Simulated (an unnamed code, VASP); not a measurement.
CaZn3 in VASP and in the unnamed code

```xyz
4
Lattice="0.0000 3.2364 3.2364 3.2364 0.0000 3.2364 3.2364 3.2364 0.0000" Properties=species:S:1:pos:R:3 pbc="T T T"
Ca    3.2364    3.2364    3.2364
Zn    0.0000    0.0000    0.0000
Zn    1.6182    1.6182    1.6182
Zn    4.8546    4.8546    4.8546
```

Alike in both runs: task single point; functional r2SCAN; k mesh 12 × 12 × 12; occupations gaussian, width 0.1 eV; no spin polarisation.

```csv
,VASP,unnamed code
version,VASP 6.6.1,unnamed code
potentials or method,"VASP PAW PBE potentials, release 64 (Ca_sv, Zn)","scalar-relativistic, plane waves, PAW"
plane-wave cutoff (eV),520,500
valence electrons in the cell,46,46
```

|  | VASP | unnamed code | unnamed code less VASP |
| --- | --- | --- | --- |
| gap on the k mesh at the Fermi level (eV) | none | none | - |
| pressure (GPa) | 4.4 | 3.9 | -0.43 |

VASP's potentials were made for PBE, not for r2SCAN. A gap of «none» marks a metal or a gap that the smearing closes. With one functional, cell and mesh, what is left measures potentials, basis and numerics.

Run times:

- unnamed code: 18 s of wall time on 1 thread of an Arm Neoverse V2, started by `dft run input.yaml --threads 1 --pin off --max-ram 2560MiB --backend cpu --events-out ev --progress --plain --runs-dir out`.

Each time is that of a single run on a shared host, so it is rough. A run may also have computed things that aren't shown. The unnamed code was a development build. These times show the scale of the cost.
